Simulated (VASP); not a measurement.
# SH2 in VASP: single point with PBE+D3(BJ)

Aim: the single point of SH2 with PBE+D3(BJ).

Everything below comes from runs of VASP 6.6.1. Logs are shortened: lines on timing, memory, paths and dates and some standing lists are left out, and cuts for length are marked.

## (1) The cell of the first run

The cell holds a molecule in a box, 3 atoms: a = 8.060 Å, b = 8.060 Å, c = 24.140 Å, α = 90.00°, β = 90.00°, γ = 120.00°.

## (2) Single point, PBE+D3(BJ)

INCAR

```
SYSTEM = H2S
ALGO = Normal
DIPOL = 0.5 0.5 0.584
EDIFF = 1E-6
ENCUT = 1000
GGA = PE
GGA_COMPAT = .False.
IDIPOL = 3
ISIF = 2
ISMEAR = 0
IVDW = 12
LASPH = .True.
LCHARG = .False.
LDIPOL = .True.
LREAL = .False.
LWAVE = .False.
NBANDS = 11
NELM = 120
NELMDL = -8
PREC = Accurate
SIGMA = 0.1
```

KPOINTS

```
k-points
0
Gamma
  3 3 1
  0 0 0
```

POSCAR

```
H2S
1.0
    8.0601468051      0.0000000000      0.0000000000
   -4.0300734025      6.9802918914      0.0000000000
    0.0000000000      0.0000000000     24.1395764426
S H
1 2
Direct
    0.3932645367      0.1591133631      0.5884732150
    0.3820635975      0.3154242074      0.5708964184
    0.5874755240      0.2661237092      0.5911535234
```

Potentials or basis: VASP PAW PBE potentials, release 64 (S, H_h).

Started as:

```
> cat potpaw_PBE.64/S/POTCAR potpaw_PBE.64/H_h/POTCAR > POTCAR
> mpirun -np 1 vasp_std > vasp.out
```

OUTCAR:

```text
SYSTEM = H2S
   EDIFF = 1E-6
   ENCUT = 1000
   GGA = PE
   ISIF = 2
   ISMEAR = 0
   IVDW = 12
   LASPH = .True.
   LREAL = .False.
   NELM = 120
   NELMDL = -8
   PREC = Accurate
 IVDW          = 12

 ion  position               nearest neighbor table
   1  0.393  0.159  0.588-   3 1.36   2 1.37
   2  0.382  0.315  0.571-   1 1.37
   3  0.587  0.266  0.591-   1 1.36

  LATTYP: Found a hexagonal cell.
 ALAT       =     8.0601468051
 C/A-ratio  =     2.9949301205

  Lattice vectors:

 A1 = (   8.0601468051,   0.0000000000,   0.0000000000)
 A2 = (  -4.0300734025,   6.9802918914,   0.0000000000)
 A3 = (   0.0000000000,   0.0000000000,  24.1395764426)

Analysis of symmetry for initial positions (statically):
=====================================================================
 Subroutine PRICEL returns:
 Original cell was already a primitive cell.

 Routine SETGRP: Setting up the symmetry group for a
 hexagonal supercell.

 Subroutine GETGRP returns: Found  1 space group operations
 (whereof  1 operations were pure point group operations)
 out of a pool of 24 trial point group operations.

The static configuration has the point symmetry C_1 .

Analysis of symmetry for dynamics (positions and initial velocities):
=====================================================================
 Subroutine PRICEL returns:
 Original cell was already a primitive cell.

 Routine SETGRP: Setting up the symmetry group for a
 hexagonal supercell.

 Subroutine GETGRP returns: Found  1 space group operations
 (whereof  1 operations were pure point group operations)
 out of a pool of 24 trial point group operations.

The dynamic configuration has the point symmetry C_1 .

 Subroutine INISYM returns: Found  1 space group operations
 (whereof  1 operations are pure point group operations),
 and found     1 'primitive' translations

----------------------------------------------------------------------------------------

                                     Primitive cell

  volume of cell :    1358.1451

  direct lattice vectors                    reciprocal lattice vectors
     8.060146805  0.000000000  0.000000000     0.124067219  0.071630242  0.000000000
    -4.030073403  6.980291891  0.000000000     0.000000000  0.143260485  0.000000000
     0.000000000  0.000000000 24.139576443     0.000000000  0.000000000  0.041425748

  length of vectors
     8.060146805  8.060146805 24.139576443     0.143260485  0.143260485  0.041425748

  position of ions in fractional coordinates (direct lattice)
     0.393264537  0.159113363  0.588473215
     0.382063598  0.315424207  0.570896418
     0.587475524  0.266123709  0.591153523

  ion indices of the primitive-cell ions
   primitive index   ion index
                 1           1
                 2           2
                 3           3

----------------------------------------------------------------------------------------

 KPOINTS: k-points

Automatic generation of k-mesh.
 Grid dimensions read from file:
 generate k-points for:    3    3    1

 Generating k-lattice:

  Cartesian coordinates                     Fractional coordinates (reciprocal lattice)
     0.041355740  0.023876747  0.000000000     0.333333333 -0.000000000  0.000000000
     0.000000000  0.047753495  0.000000000     0.000000000  0.333333333  0.000000000
     0.000000000  0.000000000  0.041425748     0.000000000  0.000000000  1.000000000

  Length of vectors
     0.047753495  0.047753495  0.041425748

  Shift w.r.t. Gamma in fractional coordinates (k-lattice)
     0.000000000  0.000000000  0.000000000

 Subroutine IBZKPT returns following result:
 ===========================================

 Found      5 irreducible k-points:

 Following reciprocal coordinates:
            Coordinates               Weight
  0.000000  0.000000  0.000000      1.000000
  0.333333  0.000000  0.000000      2.000000
  0.000000  0.333333  0.000000      2.000000
 -0.333333  0.333333  0.000000      2.000000
  0.333333  0.333333  0.000000      2.000000
   k-points           NKPTS =      5   k-points in BZ     NKDIM =      5   number of bands    NBANDS=     11
   number of dos      NEDOS =    301   number of ions     NIONS =      3
   total plane-waves  NPLWV = ******
   dimension x,y,z NGX =    84 NGY =   84 NGZ =  250
   dimension x,y,z NGXF=   168 NGYF=  168 NGZF=  500
   ions per type =               1   2
   NGX,Y,Z   is equivalent  to a cutoff of  17.33, 17.33, 17.22 a.u.
   NGXF,Y,Z  is equivalent  to a cutoff of  34.65, 34.65, 34.43 a.u.
 SYSTEM =  H2S
   PREC   = accura    normal or accurate (medium, high low for compatibility)
   ISTART =      0    job   : 0-new  1-cont  2-samecut
   ICHARG =      2    charge: 1-file 2-atom 10-const
   ISPIN  =      1    spin polarized calculation?
   LNONCOLLINEAR =      F non collinear calculations
   LSORBIT =      F    spin-orbit coupling
   LASPH  =      T    aspherical Exc in radial PAW
   ENCUT  = 1000.0 eV  73.50 Ry    8.57 a.u.  20.78 20.78 62.24*2*pi/ulx,y,z
   NELM   =    120;   NELMIN=  2; NELMDL= -8     # of ELM steps
   EDIFF  = 0.1E-05   stopping-criterion for ELM
   LREAL  =      F    real-space projection
   EDIFFG = 0.1E-04   stopping-criterion for IOM
   NSW    =      0    number of steps for IOM
   IBRION =     -1    ionic relax: 0-MD 1-quasi-New 2-CG
   NFREE  =      0    steps in history (QN), initial steepest desc. (CG)
   ISIF   =      2    stress and relaxation
   ISYM   =      2    0-nonsym 1-usesym 2-fastsym
   POTIM  = 0.5000    time-step for ionic-motion
   TEBEG  =    0.0;   TEEND  =   0.0 temperature during run
   PSTRESS=    0.0 pullay stress
   NELECT =       8.0000    total number of electrons
   NUPDOWN=      -1.0000    fix difference up-down
   EMIN   =  10.00;   EMAX   =-10.00  energy-range for DOS
   EFERMI =   0.00;   METHOD = LEGACY
   ISMEAR =     0;   SIGMA  =   0.10  broadening in eV -4-tet -1-fermi 0-gaus
   EFERMI_NEDOS =   21; number of points for ismear=-14 and -15
   IALGO  =     38    algorithm
   IMIX   =      4    mixing-type and parameters
     AMIX     =   0.40;   BMIX     =  1.00
     AMIX_MAG =   1.60;   BMIX_MAG =  1.00
  volume/ion in A,a.u.               =     452.72      3055.07
  Fermi-wavevector in a.u.,A,eV,Ry     =   0.295658  0.558712  1.189334  0.087414
  Thomas-Fermi vector in A             =   1.159441
   LORBIT       =      0    0 simple, 1 ext, 2 COOP (PROOUT), +10 PAW based schemes
   GGA     = PE    functional components
   LHFCALC =     F    Hartree Fock is set to
   AEXX    =    0.0000 exact exchange contribution
   IVDW    =    12    specifies the selected vdW correction
   LEPSILON=     F    determine dielectric tensor
   LRPA    =     F    only Hartree local field effects (RPA)
 non-spin polarized calculation
 Gauss-broadening in eV      SIGMA  =   0.10
  energy-cutoff  :     1000.00
  volume of cell :     1358.15
 maximum number of plane-waves:     97574
   NGX = 41   NGY = 41   NGZ =125

 number of electron       8.0000000 magnetization

 dipolmoment           0.000000      0.000000      0.033031 electrons x Angstroem

 Free energy of the ion-electron system (eV)
  ---------------------------------------------------
  ext. energy  EPLUGINS =         0.00000000
  ---------------------------------------------------
  free energy    TOTEN  =       -11.20398632 eV

  energy without entropy =      -11.20398632  energy(sigma->0) =      -11.20398632

 E-fermi :  -5.6726     XC(G=0):  -0.5863

 val. band max:       -6.1908576183   @ k =   0.3333   0.0000   0.0000
 cond. band min:      -1.2052628881   @ k =   0.0000   0.0000   0.0000
 fundamental gap:      4.9855947302
 Fermi energy:        -5.6725641425

 k-point     1 :       0.0000    0.0000    0.0000
  band No.  band energies     occupation
      1     -18.3322      2.00000
      2     -10.7167      2.00000
      3      -9.0358      2.00000
      4      -6.1914      2.00000
      5      -1.2053      0.00000
      6      -0.6953      0.00000
      7       0.1506      0.00000
      8       0.2247      0.00000
      9       0.6886      0.00000
     10       0.9027      0.00000
     11       1.4633      0.00000

 k-point     2 :       0.3333    0.0000    0.0000
  band No.  band energies     occupation
      1     -18.3321      2.00000
      2     -10.7174      2.00000
      3      -9.0369      2.00000
      4      -6.1909      2.00000
      5      -0.9339      0.00000
      6      -0.6515      0.00000
      7       0.4486      0.00000
      8       0.5226      0.00000
      9       0.6289      0.00000
     10       1.0128      0.00000
     11       1.2076      0.00000

 k-point     3 :       0.0000    0.3333    0.0000
  band No.  band energies     occupation
      1     -18.3322      2.00000
      2     -10.7170      2.00000
      3      -9.0377      2.00000
      4      -6.1911      2.00000
      5      -0.8961      0.00000
      6      -0.6475      0.00000
      7       0.4411      0.00000
      8       0.4995      0.00000
      9       0.6190      0.00000
     10       1.0314      0.00000
     11       1.2113      0.00000

 k-point     4 :      -0.3333    0.3333    0.0000
  band No.  band energies     occupation
      1     -18.3321      2.00000
      2     -10.7176      2.00000
      3      -9.0365      2.00000
      4      -6.1913      2.00000
      5      -0.8720      0.00000
      6      -0.6686      0.00000
      7       0.4122      0.00000
      8       0.5197      0.00000
      9       0.6077      0.00000
     10       0.9727      0.00000
     11       1.2161      0.00000

 k-point     5 :       0.3333    0.3333    0.0000
  band No.  band energies     occupation
      1     -18.3321      2.00000
      2     -10.7176      2.00000
      3      -9.0377      2.00000
      4      -6.1909      2.00000
      5      -0.7088      0.00000
      6      -0.5489      0.00000
      7       0.3368      0.00000
      8       0.5630      0.00000
      9       1.0196      0.00000
     10       1.0711      0.00000
     11       1.1304      0.00000

------------------------ aborting loop because EDIFF is reached ----------------------------------------

 vacuum level on the upper side and lower side of the slab       (xc-potential included)        -0.050        -0.152

 Edisp (eV)   -0.02367

 E8    (eV) :    -0.0067

  FORCE on cell =-STRESS in cart. coord.  units (eV):
  Direction    XX          YY          ZZ          XY          YZ          ZX
  --------------------------------------------------------------------------------------
  -------------------------------------------------------------------------------------
  Total      -0.46150    -0.69570    -0.08938     0.16555     0.20058    -0.13759
  in kB      -0.54443    -0.82071    -0.10544     0.19529     0.23662    -0.16232
  external pressure =       -0.49 kB  Pullay stress =        0.00 kB

 VOLUME and BASIS-vectors are now :
 -----------------------------------------------------------------------------
  energy-cutoff  :     1000.00
  volume of cell :     1358.15
      direct lattice vectors                 reciprocal lattice vectors
     8.060146805  0.000000000  0.000000000     0.124067219  0.071630242  0.000000000
    -4.030073403  6.980291891  0.000000000     0.000000000  0.143260485  0.000000000
     0.000000000  0.000000000 24.139576443     0.000000000  0.000000000  0.041425748

 POSITION                                       TOTAL-FORCE (eV/Angst)
 -----------------------------------------------------------------------------------
      2.52853      1.11066     14.20549        -0.086105      0.669409     -0.183453
      1.80831      2.20175     13.78120         0.292668     -0.498568      0.183635
      3.66264      1.85762     14.27020        -0.206563     -0.170841     -0.000182
 -----------------------------------------------------------------------------------
    total drift:                                0.000028      0.000024      0.000042

  FREE ENERGIE OF THE ION-ELECTRON SYSTEM (eV)
  ---------------------------------------------------
  free  energy   TOTEN  =       -11.2276592833 eV

  energy  without entropy=      -11.2276592833  energy(sigma->0) =      -11.22765928

 vacuum level on the upper side and lower side of the slab         0.155         0.050
```

Wall time 8.5 min (1 thread of Intel Xeon Platinum 8375C at 2.90GHz (Ice Lake), shared host); peak memory 2.6 GiB.

Results:

- Free energy: -11.2277 eV
- Largest force: 0.699 eV/Å
- Gap between the frontier levels: 4.99 eV
- Dispersion energy per atom: -0.008 eV

Forces on the atoms (eV/Å):
```
S   -0.086  0.669 -0.183
H    0.293 -0.499  0.184
H   -0.207 -0.171  0.000
```

Levels at points of the mesh, in eV from the valence-band top:
```
           k point  band 1  band 2  band 3  band 4  band 5  band 6  band 7  band 8
(0.00, 0.00, 0.00)  -12.14   -4.53   -2.84    0.00    4.99    5.50    6.34    6.42
```
